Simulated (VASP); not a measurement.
Here is a VASP 6.6.1 calculation.

POSCAR

```
SnO
1.0
    3.9063657035      0.0000000000      0.0000000000
    0.0000000000      3.9063657035      0.0000000000
    0.0000000000      0.0000000000      4.9011388447
Sn O
2 2
Direct
    0.0000000000      0.5000000000      0.2276951277
    0.5000000000      0.0000000000      0.7723048723
    0.5000000000      0.5000000000      0.0000000000
    0.0000000000      0.0000000000      0.0000000000
```

The input INCAR.step1:

```
SYSTEM = SnO
PREC = Accurate ; ENCUT = 660
ISMEAR = -1 ; SIGMA = 0.02
LREAL = .False. ; LASPH = .True.
NELM = 200 ; MAGMOM = 0 0 0 0 0 0 0 0 0 0 0 0
LSORBIT = .True. ; GGA_COMPAT = .False.
NBANDS = 54 ; GGA = PE
ALGO = Normal ; EDIFF = 1E-5
LWAVE = .True. ; LCHARG = .False.
KPAR = 4
```

The input INCAR.step2:

```
SYSTEM = SnO
PREC = Accurate ; ENCUT = 660
EDIFF = 1E-6 ; ISMEAR = -1
SIGMA = 0.02 ; LREAL = .False.
LASPH = .True. ; NELM = 200
ALGO = Normal ; ISIF = 2
LWAVE = .False. ; LCHARG = .True.
MAGMOM = 0 0 0 0 0 0 0 0 0 0 0 0 ; LORBIT = 11
LSORBIT = .True. ; GGA_COMPAT = .False.
LORBMOM = .True. ; METAGGA = R2SCAN
LMIXTAU = .True. ; LVHAR = .True.
NBANDS = 54 ; ISTART = 1
KPAR = 4
```

File KPOINTS:

```
Automatic mesh
0
Gamma
  6 6 6
  0 0 0
```

Potentials or basis: VASP PAW PBE potentials, release 64 (Sn_d, O).

Launch:

```bash
$ cat potpaw_PBE.64/Sn_d/POTCAR potpaw_PBE.64/O/POTCAR > POTCAR
$ cp INCAR.step1 INCAR
$ mpirun -np 4 vasp_ncl > vasp.out
$ cp INCAR.step2 INCAR
$ mpirun -np 4 vasp_ncl > vasp.out
```

**Question.** Estimate the pressure.

**Answer.** -2.7 GPa.

**Question.** What does it give for the largest force?

**Answer.** 0.115 eV/Å.

Forces in eV/Å, atoms in the order of the input:
```
Sn   0.000  0.000  0.115
Sn   0.000  0.000 -0.115
O    0.000  0.000  0.000
O    0.000  0.000  0.000
```

Caveat: the cell differs from its parent crystal (strain +3.0%); the PAW data sets were made with another functional, which shifts forces and pressure a little.

A run of the r2SCAN single point with spin-orbit coupling behind this (4 atoms in its input) needed 8.4 min on 4 MPI ranks of Intel Xeon Platinum 8488C (Sapphire Rapids). The host was shared with other jobs.
